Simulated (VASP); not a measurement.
# BaMg7 (P-6m2) in VASP: notebook

BaMg7 is run at these levels: PBE; tasks: single point.

All numbers are computed with VASP 6.6.1; they aren't measurements. Logs are shortened: lines on timing, memory, paths and dates and some standing lists are left out, and cuts for length are marked.

## Step 1: The cell of the first run

The structure is hexagonal, space group P-6m2 (No. 187). Conventional cell: a = 6.801 Å, b = 6.801 Å, c = 5.196 Å, α = 90.00°, β = 90.00°, γ = 120.00°. Within 4.4 Å of Ba (site symmetry -6m2) lie 12 Mg at 3.35 to 3.40 Å. Mg (site symmetry -6m2) has 12 Mg at 3.30 to 3.40 Å within 4.3 Å. Mg (site symmetry mm2) has 10 Mg at 3.12 to 3.68 Å and 2 Ba at 3.35 Å within 4.1 Å. Within 4.2 Å of Mg (site symmetry mm2) lie 10 Mg at 3.19 to 3.52 Å and 2 Ba at 3.40 Å.

## Step 2: Single point, PBE

File INCAR:

```
ALGO     = Fast           # electronic algorithm
EDIFF    = 1E-6           # SCF threshold, eV
ENCUT    = 520            # plane-wave cutoff, eV
GGA      = PE             # functional
ISIF     = 2              # what is computed and relaxed
ISMEAR   = -1             # smearing method
LASPH    = T              # aspherical terms in the spheres
LCHARG   = F              # write CHGCAR
LREAL    = F              # projectors in reciprocal space
LWAVE    = F              # write WAVECAR
NBANDS   = 22             # bands
NELM     = 80             # most SCF steps
PREC     = Accurate       # precision mode
SIGMA    = 0.05           # smearing width, eV
```

File KPOINTS:

```
k-points
0
Gamma
  5 5 5
```

File POSCAR:

```
BaMg7
1.0
    6.8011435534      0.0000000000      0.0000000000
   -3.4005717766      5.8899630920      0.0000000000
    0.0000000000      0.0000000000      5.1963467578
Ba Mg
1 7
Direct
    0.0000000000      0.0000000000      0.5000000000
    0.6666666667      0.3333333333      0.0000000000
    0.6396500000      0.8198250000      0.0000000000
    0.1801750000      0.8198250000      0.0000000000
    0.1801750000      0.3603500000      0.0000000000
    0.4941580000      0.9883160000      0.5000000000
    0.4941580000      0.5058420000      0.5000000000
    0.0116840000      0.5058420000      0.5000000000
```

Potentials or basis: VASP PAW PBE potentials, release 64 (Ba_sv, Mg).

Command:

```sh
$ cat potpaw_PBE.64/Ba_sv/POTCAR potpaw_PBE.64/Mg/POTCAR > POTCAR
$ mpirun -np 1 vasp_std > vasp.out
```

OUTCAR:

```text
EDIFF = 1E-6
   ENCUT = 520
   GGA = PE
   ISIF = 2
   ISMEAR = -1
   LASPH = T
   LREAL = F
   NELM = 80
   PREC = Accurate

 ion  position               nearest neighbor table
   1  0.000  0.000  0.500-   4 3.35   4 3.35   5 3.35   5 3.35   3 3.35   3 3.35   8 3.40   8 3.40
                             6 3.40   6 3.40   7 3.40   7 3.40
   2  0.667  0.333  0.000-   6 3.30   6 3.30   8 3.30   8 3.30   7 3.30   7 3.30   3 3.40   5 3.40
                             4 3.40   4 3.40   3 3.40   5 3.40
   3  0.640  0.820  0.000-   4 3.12   5 3.12   6 3.19   6 3.19   7 3.19   7 3.19   1 3.35   1 3.35
                             2 3.40   2 3.40
   4  0.180  0.820  0.000-   5 3.12   3 3.12   8 3.19   8 3.19   6 3.19   6 3.19   1 3.35   1 3.35
                             2 3.40   2 3.40
   5  0.180  0.360  0.000-   4 3.12   3 3.12   8 3.19   8 3.19   7 3.19   7 3.19   1 3.35   1 3.35
                             2 3.40   2 3.40
   6  0.494  0.988  0.500-   3 3.19   3 3.19   4 3.19   4 3.19   7 3.28   8 3.28   2 3.30   2 3.30
                             1 3.40   1 3.40   7 3.52   8 3.52
   7  0.494  0.506  0.500-   3 3.19   3 3.19   5 3.19   5 3.19   6 3.28   8 3.28   2 3.30   2 3.30
                             1 3.40   1 3.40   6 3.52   8 3.52
   8  0.012  0.506  0.500-   5 3.19   5 3.19   4 3.19   4 3.19   7 3.28   6 3.28   2 3.30   2 3.30
                             1 3.40   1 3.40   7 3.52   6 3.52

  LATTYP: Found a hexagonal cell.
 ALAT       =     6.8011435534
 C/A-ratio  =     0.7640401525

  Lattice vectors:

 A1 = (   6.8011435534,   0.0000000000,   0.0000000000)
 A2 = (  -3.4005717766,   5.8899630920,   0.0000000000)
 A3 = (   0.0000000000,   0.0000000000,   5.1963467578)

Analysis of symmetry for initial positions (statically):
=====================================================================
 Subroutine PRICEL returns:
 Original cell was already a primitive cell.

 Routine SETGRP: Setting up the symmetry group for a
 hexagonal supercell.

 Subroutine GETGRP returns: Found 12 space group operations
 (whereof 12 operations were pure point group operations)
 out of a pool of 24 trial point group operations.

The static configuration has the point symmetry D_3h.

Analysis of symmetry for dynamics (positions and initial velocities):
=====================================================================
 Subroutine PRICEL returns:
 Original cell was already a primitive cell.

 Routine SETGRP: Setting up the symmetry group for a
 hexagonal supercell.

 Subroutine GETGRP returns: Found 12 space group operations
 (whereof 12 operations were pure point group operations)
 out of a pool of 24 trial point group operations.

The dynamic configuration has the point symmetry D_3h.

 Subroutine INISYM returns: Found 12 space group operations
 (whereof 12 operations are pure point group operations),
 and found     1 'primitive' translations

----------------------------------------------------------------------------------------

                                     Primitive cell

  volume of cell :     208.1578

  direct lattice vectors                    reciprocal lattice vectors
     6.801143553  0.000000000  0.000000000     0.147034097  0.084890175  0.000000000
    -3.400571777  5.889963092  0.000000000     0.000000000  0.169780351  0.000000000
     0.000000000  0.000000000  5.196346758     0.000000000  0.000000000  0.192442892

  length of vectors
     6.801143553  6.801143553  5.196346758     0.169780351  0.169780351  0.192442892

  position of ions in fractional coordinates (direct lattice)
     0.000000000  0.000000000  0.500000000
     0.666666667  0.333333333  0.000000000
     0.639650000  0.819825000  0.000000000
     0.180175000  0.819825000  0.000000000
     0.180175000  0.360350000  0.000000000
     0.494158000  0.988316000  0.500000000
     0.494158000  0.505842000  0.500000000
     0.011684000  0.505842000  0.500000000

  ion indices of the primitive-cell ions
   primitive index   ion index
                 1           1
                 2           2
                 3           3
                 4           4
                 5           5
                 6           6
                 7           7
                 8           8

----------------------------------------------------------------------------------------

 KPOINTS: k-points

Automatic generation of k-mesh.
 Grid dimensions read from file:
 generate k-points for:    5    5    5

 Generating k-lattice:

  Cartesian coordinates                     Fractional coordinates (reciprocal lattice)
     0.029406819  0.016978035  0.000000000     0.200000000  0.000000000  0.000000000
     0.000000000  0.033956070  0.000000000     0.000000000  0.200000000  0.000000000
     0.000000000  0.000000000  0.038488578     0.000000000  0.000000000  0.200000000

  Length of vectors
     0.033956070  0.033956070  0.038488578

  Shift w.r.t. Gamma in fractional coordinates (k-lattice)
     0.000000000  0.000000000  0.000000000

 Subroutine IBZKPT returns following result:
 ===========================================

 Found     15 irreducible k-points:

 Following reciprocal coordinates:
            Coordinates               Weight
  0.000000  0.000000  0.000000      1.000000
  0.200000 -0.000000  0.000000      6.000000
  0.400000  0.000000  0.000000      6.000000
  0.200000  0.200000  0.000000      6.000000
  0.400000  0.200000  0.000000      6.000000
  0.000000  0.000000  0.200000      2.000000
  0.200000 -0.000000  0.200000     12.000000
  0.400000  0.000000  0.200000     12.000000
  0.200000  0.200000  0.200000     12.000000
  0.400000  0.200000  0.200000     12.000000
  0.000000  0.000000  0.400000      2.000000
  0.200000 -0.000000  0.400000     12.000000
  0.400000  0.000000  0.400000     12.000000
  0.200000  0.200000  0.400000     12.000000
  0.400000  0.200000  0.400000     12.000000
   k-points           NKPTS =     15   k-points in BZ     NKDIM =     15   number of bands    NBANDS=     22
   number of dos      NEDOS =    301   number of ions     NIONS =      8
   total plane-waves  NPLWV = 116640
   dimension x,y,z NGX =    54 NGY =   54 NGZ =   40
   dimension x,y,z NGXF=   108 NGYF=  108 NGZF=   80
   ions per type =               1   7
   NGX,Y,Z   is equivalent  to a cutoff of  13.20, 13.20, 12.80 a.u.
   NGXF,Y,Z  is equivalent  to a cutoff of  26.40, 26.40, 25.59 a.u.
 SYSTEM =  unknown system
   PREC   = accura    normal or accurate (medium, high low for compatibility)
   ISTART =      0    job   : 0-new  1-cont  2-samecut
   ICHARG =      2    charge: 1-file 2-atom 10-const
   ISPIN  =      1    spin polarized calculation?
   LNONCOLLINEAR =      F non collinear calculations
   LSORBIT =      F    spin-orbit coupling
   LASPH  =      T    aspherical Exc in radial PAW
   ENCUT  =  520.0 eV  38.22 Ry    6.18 a.u.  12.65 12.65  9.66*2*pi/ulx,y,z
   NELM   =     80;   NELMIN=  2; NELMDL= -5     # of ELM steps
   EDIFF  = 0.1E-05   stopping-criterion for ELM
   LREAL  =      F    real-space projection
   EDIFFG = 0.1E-04   stopping-criterion for IOM
   NSW    =      0    number of steps for IOM
   IBRION =     -1    ionic relax: 0-MD 1-quasi-New 2-CG
   NFREE  =      0    steps in history (QN), initial steepest desc. (CG)
   ISIF   =      2    stress and relaxation
   ISYM   =      2    0-nonsym 1-usesym 2-fastsym
   POTIM  = 0.5000    time-step for ionic-motion
   TEBEG  =    0.0;   TEEND  =   0.0 temperature during run
   PSTRESS=    0.0 pullay stress
   NELECT =      24.0000    total number of electrons
   NUPDOWN=      -1.0000    fix difference up-down
   EMIN   =  10.00;   EMAX   =-10.00  energy-range for DOS
   EFERMI =   0.00;   METHOD = LEGACY
   ISMEAR =    -1;   SIGMA  =   0.05  broadening in eV -4-tet -1-fermi 0-gaus
   EFERMI_NEDOS =   21; number of points for ismear=-14 and -15
   IALGO  =     68    algorithm
   IMIX   =      4    mixing-type and parameters
     AMIX     =   0.40;   BMIX     =  1.00
     AMIX_MAG =   1.60;   BMIX_MAG =  1.00
  volume/ion in A,a.u.               =      26.02       175.59
  Fermi-wavevector in a.u.,A,eV,Ry     =   0.796797  1.505728  8.638141  0.634885
  Thomas-Fermi vector in A             =   1.903390
   LORBIT       =      0    0 simple, 1 ext, 2 COOP (PROOUT), +10 PAW based schemes
   GGA     = PE    functional components
   LHFCALC =     F    Hartree Fock is set to
   AEXX    =    0.0000 exact exchange contribution
   IVDW    =     0    specifies the selected vdW correction
   LEPSILON=     F    determine dielectric tensor
   LRPA    =     F    only Hartree local field effects (RPA)
 non-spin polarized calculation
 RMM-DIIS sequential band-by-band and
  energy-cutoff  :      520.00
  volume of cell :      208.16
 maximum number of plane-waves:      5648
 NGX is ok and might be reduce to    54

 number of electron      24.0000000 magnetization

 Free energy of the ion-electron system (eV)
  ---------------------------------------------------
  ext. energy  EPLUGINS =         0.00000000
  ---------------------------------------------------
  free energy    TOTEN  =       -11.66967653 eV

  energy without entropy =      -11.64213119  energy(sigma->0) =      -11.65590386

 E-fermi :   2.5032     XC(G=0):  -8.4717

 val. band max:        2.4939737063   @ k =   0.4000   0.2000   0.4000
 cond. band min:       2.5115223316   @ k =   0.0000   0.0000   0.0000
 fundamental gap:      0.0175486253
 Fermi energy:         2.5031757787

 k-point     1 :       0.0000    0.0000    0.0000
  band No.  band energies     occupation
      1     -25.1930      2.00000
      2     -10.6323      2.00000
      3     -10.6323      2.00000
      4     -10.5717      2.00000
      5      -3.6783      2.00000
      6      -0.1257      2.00000
[... 14 lines left out ...]
     21       5.7005      0.00000
     22       6.0816      0.00000
[... 327 lines left out ...]
  band No.  band energies     occupation
      1     -25.1903      2.00000
      2     -10.6675      2.00000
      3     -10.6355      2.00000
      4     -10.6286      2.00000
      5      -1.8901      2.00000
      6      -1.3966      2.00000
[... 14 lines left out ...]
     21       5.9137      0.00000
     22       6.6527      0.00000

------------------------ aborting loop because EDIFF is reached ----------------------------------------

  FORCE on cell =-STRESS in cart. coord.  units (eV):
  Direction    XX          YY          ZZ          XY          YZ          ZX
  --------------------------------------------------------------------------------------
  -------------------------------------------------------------------------------------
  Total        2.2042284      2.2042284      2.7134869      0.0000000     -0.0000000      0.0000000
  in kB       16.9658075     16.9658075     20.8855381      0.0000000     -0.0000000      0.0000000
  external PRESSURE =      18.2723844 kB  Pullay stress =       0.0000000 kB

 VOLUME and BASIS-vectors are now :
 -----------------------------------------------------------------------------
  energy-cutoff  :      520.00
  volume of cell :      208.16
      direct lattice vectors                 reciprocal lattice vectors
     6.801143553  0.000000000  0.000000000     0.147034097  0.084890175  0.000000000
    -3.400571777  5.889963092  0.000000000     0.000000000  0.169780351  0.000000000
     0.000000000  0.000000000  5.196346758     0.000000000  0.000000000  0.192442892

 POSITION                                       TOTAL-FORCE (eV/Angst)
 -----------------------------------------------------------------------------------
      0.00000      0.00000      2.59817         0.000000     -0.000000      0.000000
      3.40057      1.96332      0.00000         0.000000     -0.000000      0.000000
      1.56248      4.82874      0.00000        -0.036341     -0.020981      0.000000
     -1.56248      4.82874      0.00000         0.036341     -0.020981      0.000000
      0.00000      2.12245      0.00000         0.000000      0.041963      0.000000
      0.00000      5.82114      2.59817         0.000000      0.010264     -0.000000
      1.64069      2.97939      2.59817         0.008889     -0.005132      0.000000
     -1.64069      2.97939      2.59817        -0.008889     -0.005132      0.000000
 -----------------------------------------------------------------------------------
    total drift:                               -0.000000      0.000000     -0.000000

  FREE ENERGIE OF THE ION-ELECTRON SYSTEM (eV)
  ---------------------------------------------------
  free  energy   TOTEN  =       -11.6696765349 eV

  energy  without entropy=      -11.6421311929  energy(sigma->0) =      -11.65590386
```

Run time: 54 s. Hardware: 1 thread of Intel Xeon 6975P-C (Granite Rapids), shared host; peak memory 0.37 GiB.

What came out:

* Free energy: -11.6697 eV
* Pressure: 1.8 GPa
* Largest force: 0.042 eV/Å
* Band gap on the k mesh: zero (bands 12 and 13 overlap by 1.22 eV)

Forces in eV/Å, atoms in the order of the input:
```
Ba   0.000  0.000  0.000
Mg   0.000  0.000  0.000
Mg  -0.036 -0.021  0.000
Mg   0.036 -0.021  0.000
Mg   0.000  0.042  0.000
Mg   0.000  0.010  0.000
Mg   0.009 -0.005  0.000
Mg  -0.009 -0.005  0.000
```

Caveat: spin-orbit coupling is left out, which moves the levels of the heavy elements.

## Step 3: Single point, PBE

This run uses another cell than the first one, of 26.57 Å³/atom.

File INCAR:

```
SYSTEM = BaMg7
ALGO = Normal
EDIFF = 1E-7
ENCUT = 520
GGA = PE
ISIF = 2
ISMEAR = -1
LASPH = .TRUE.
LCHARG = .FALSE.
LREAL = .FALSE.
LWAVE = .FALSE.
NBANDS = 22
NELM = 100
PREC = Accurate
SIGMA = 0.05
```

File KPOINTS:

```
k-points
0
G
  5 5 5
  0 0 0
```

Changes to POSCAR since step 2:

```diff
@@ -2,5 +2,5 @@
 1.0
-    6.8011435534      0.0000000000      0.0000000000
-   -3.4005717766      5.8899630920      0.0000000000
-    0.0000000000      0.0000000000      5.1963467578
+    6.8490405086      0.0000000000      0.0000000000
+   -3.4245202542      5.9314430719      0.0000000000
+    0.0000000000      0.0000000000      5.2329419548
 Ba Mg
```

Potentials or basis: VASP PAW PBE potentials, release 64 (Ba_sv, Mg).

Command:

```sh
$ cat potpaw_PBE.64/Ba_sv/POTCAR potpaw_PBE.64/Mg/POTCAR > POTCAR
$ mpirun -np 1 vasp_std > vasp.out
```

It took 47 s on 1 thread of Intel Xeon 6975P-C (Granite Rapids), shared host; peak memory 0.35 GiB.

The run converged. Its results:

| Property | Result |
| --- | --- |
| Free energy | -11.7109 eV |
| Pressure | 1.2 GPa |
| Largest force | 0.058 eV/Å |
| Band gap on the k mesh | zero (bands 12 and 13 overlap by 1.19 eV) |

Forces on the atoms (eV/Å):
```
Ba   0.000  0.000  0.000
Mg   0.000  0.000  0.000
Mg  -0.050 -0.029  0.000
Mg   0.050 -0.029  0.000
Mg   0.000  0.058  0.000
Mg   0.000 -0.001  0.000
Mg  -0.001  0.000  0.000
Mg   0.001  0.000  0.000
```

Stress tensor (GPa, compression positive):
```
1.06 0.00 0.00
0.00 1.06 0.00
0.00 0.00 1.37
```

Levels at points of the mesh, in eV from the Fermi level:
```csv
k point,band 10,band 11,band 12,band 13,band 14,band 15
"(0.00, 0.00, 0.00)",-0.98,-0.98,-0.81,-0.02,1.08,1.08
```

Caveat: spin-orbit coupling is left out, which moves the levels of the heavy elements.

(Continued in part 2 of 3.)

The gap in the log of VASP goes by the Fermi energy; the results here count the filled bands.